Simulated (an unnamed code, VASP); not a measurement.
**Two plane-wave programs on ReP**

File INCAR:

```
SYSTEM = ReP
PREC = Accurate ; ENCUT = 600
EDIFF = 1E-6 ; ISMEAR = 0
SIGMA = 0.05 ; LREAL = .False.
LASPH = .True. ; NELM = 120
ALGO = Normal ; ISIF = 2
LWAVE = .False. ; LCHARG = .False.
GGA = PE ; NBANDS = 13
GGA_COMPAT = .False.
```

Contents of KPOINTS:

```
Automatic mesh
0
Gamma
  12 12 12
  0 0 0
```

POSCAR

```
ReP
1.0
    0.0000000000      2.4579799456      2.4579799456
    2.4579799456      0.0000000000      2.4579799456
    2.4579799456      2.4579799456      0.0000000000
Re P
1 1
Direct
    0.5000000000      0.5000000000      0.5000000000
    0.0000000000      0.0000000000      0.0000000000
```

Input for the unnamed code:

```yaml
crystal:
  lattice:
    - [0.0, 2.4579799456, 2.4579799456]
    - [2.4579799456, 0.0, 2.4579799456]
    - [2.4579799456, 2.4579799456, 0.0]
  atoms:
    - { symbol: Re, position: [0.5, 0.5, 0.5] }
    - { symbol: P, position: [0.0, 0.0, 0.0] }
basis:
  ecutwfc: 420
  ecutrho_ratio: 4
kpoints:
  mp_grid: { grid: [12, 12, 12] }
hamiltonian:
  xc: pbe
scf:
  occupations: { method: gaussian, width: 0.05 }
output:
  forces: true
  stress: true
  eigenvalues: true
```

Alike in both runs: task single point; functional PBE; k mesh 12 × 12 × 12; occupations gaussian, width 0.05 eV; no spin polarisation.

|  | VASP | unnamed code |
| --- | --- | --- |
| version | VASP 6.6.1 | unnamed code |
| potentials or method | VASP PAW PBE potentials, release 64 (Re, P) | scalar-relativistic, plane waves, PAW |
| plane-wave cutoff (eV) | 600 | 420 |
| valence electrons in the cell | 12 | 20 |

|  | VASP | unnamed code | unnamed code less VASP |
| --- | --- | --- | --- |
| gap on the k mesh at the Fermi level (eV) | none | none | - |
| pressure (GPa) | 0.9 | 0.0 | -0.89 |

A gap of «none» marks a metal or a gap that the smearing closes. VASP's potentials hold 12 valence electrons a cell and the unnamed code's 20, so a difference there can come from the potentials and not from the codes.

Spin-orbit coupling is off throughout.

Time and hardware:

- unnamed code: 0.74 s of wall time on 2 threads of an Arm Neoverse V2, started by `dft run input.yaml --threads 2 --pin off --max-ram 2662MiB --backend cpu --events-out ev --progress --plain --runs-dir out`.

Each run was timed once on a shared host, so it is rough. A run may also have computed things that aren't shown. The unnamed code was a development build.
